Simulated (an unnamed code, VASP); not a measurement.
One calculation of Te2Mo, two programs

Contents of INCAR:

```
SYSTEM = Te2Mo
  PREC = Accurate
  ENCUT = 520
  EDIFF = 1E-7
  ISMEAR = 0
  SIGMA = 0.05
  LREAL = .FALSE.
  LASPH = .TRUE.
  NELM = 100
  ALGO = Normal
  ISIF = 2
  LWAVE = .FALSE.
  LCHARG = .FALSE.
  GGA = PE
  NBANDS = 20
```

KPOINTS

```
Automatic mesh
0
G
  12 12 2
  0 0 0
```

The input POSCAR:

```
Te2Mo
1.0
    3.3542619077      0.0000000000      0.0000000000
   -1.6771309539      2.9048760230      0.0000000000
    0.0000000000      0.0000000000     16.5291164773
Te Mo
2 1
Direct
    0.3333333333      0.6666666667      0.8967969900
    0.3333333333      0.6666666667      0.1032030100
    0.0000000000      0.0000000000      0.0000000000
```

Input for the unnamed code:

```yaml
crystal:
  lattice:
    - [3.3542619077, 0.0, 0.0]
    - [-1.6771309539, 2.904876023, 0.0]
    - [0.0, 0.0, 16.5291164773]
  atoms:
    - { symbol: Te, position: [0.3333333333, 0.6666666667, 0.89679699] }
    - { symbol: Te, position: [0.3333333333, 0.6666666667, 0.10320301] }
    - { symbol: Mo, position: [0.0, 0.0, 0.0] }
basis:
  ecutwfc: 420
kpoints:
  mp_grid: { grid: [12, 12, 2] }
hamiltonian:
  xc: pbe
  pseudopotentials: { kind: paw, paw: { folder: soft_1 } }
scf:
  occupations: { method: gaussian, width: 0.05 }
output:
  forces: true
  stress: true
  eigenvalues: true
```

Alike in both runs: task single point; functional PBE; k mesh 12 × 12 × 2; occupations gaussian, width 0.05 eV; no spin polarisation.

```csv
,VASP,unnamed code
version,VASP 6.6.1,unnamed code
potentials or method,"VASP PAW PBE potentials, release 64 (Te, Mo_sv)","scalar-relativistic, plane waves, PAW"
plane-wave cutoff (eV),520,420
valence electrons in the cell,26,46
```

|  | VASP | unnamed code | unnamed code less VASP |
| --- | --- | --- | --- |
| gap on the k mesh at the Fermi level (eV) | 1.38 | 1.39 | +0.009 |
| least direct gap on the mesh (eV) | 1.40 | 1.40 | +0.004 |
| rms of the force components (eV/Å) | 1.495 | 1.483 | -0.0115 |

Atom by atom the forces differ by 0.012 eV/Å (rms over components). The functional is the same, so the differences come from potentials, cutoffs and numerics. VASP's potentials hold 26 valence electrons a cell and the unnamed code's 46, so a difference there can come from the potentials and not from the codes.

Spin-orbit coupling is off throughout.

Run times:

|  | unnamed code | VASP |
| --- | --- | --- |
| wall time | 23 s | not given |
| run on | 1 thread | 1 core |
| processor | Arm Neoverse N1 | AMD EPYC 9R45 (Zen 5) |
| launch command | `dft run input.yaml --threads 1 --pin off --max-ram 2048MiB --backend cpu --events-out ev --progress --plain --runs-dir out` | `mpirun -np 1 vasp_std > vasp.out` |

Each run was timed once on a shared host, so it is rough. A run may also have computed things that aren't shown. The unnamed code was a development build.
